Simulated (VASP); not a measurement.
HfO2, 3 atoms in the cell. It takes space group Fm-3m (No. 225, cubic). The conventional cell has a = 5.098 Å, b = 5.098 Å, c = 5.098 Å, α = 90.00°, β = 90.00°, γ = 90.00°. Within 2.9 Å of Hf (site symmetry m-3m) lie 8 O at 2.21 Å. Within 2.9 Å of O (site symmetry -43m) lie 4 Hf at 2.21 Å and 6 O at 2.55 Å. 

- Program: VASP 6.6.1
- Task: single point
- Functional: PBE
- Potentials or basis: VASP PAW PBE potentials, release 64 (Hf_pv, O)
- Cutoff: 600 eV
- k mesh: 8 × 8 × 8
- Occupations: gaussian, width 0.02 eV
- Spin: no spin polarisation
- Dipole correction: no
- Further INCAR settings: ALGO = Normal; EDIFF = 1e-06; NBANDS = 18

Potentials or basis: VASP PAW PBE potentials, release 64 (Hf_pv, O).

Run with:

```bash
$ cat potpaw_PBE.64/Hf_pv/POTCAR potpaw_PBE.64/O/POTCAR > POTCAR
$ mpirun -np 1 vasp_std > vasp.out
```

Hardware: 1 thread of Intel Xeon 8481C, with other jobs on the host.

Problem. Estimate the wall time of this run.

Solution. Run time: 28 s on 1 thread of Intel Xeon 8481C (shared host), peak memory 0.18 GiB. Counts: scf iterations 13, k points 29.
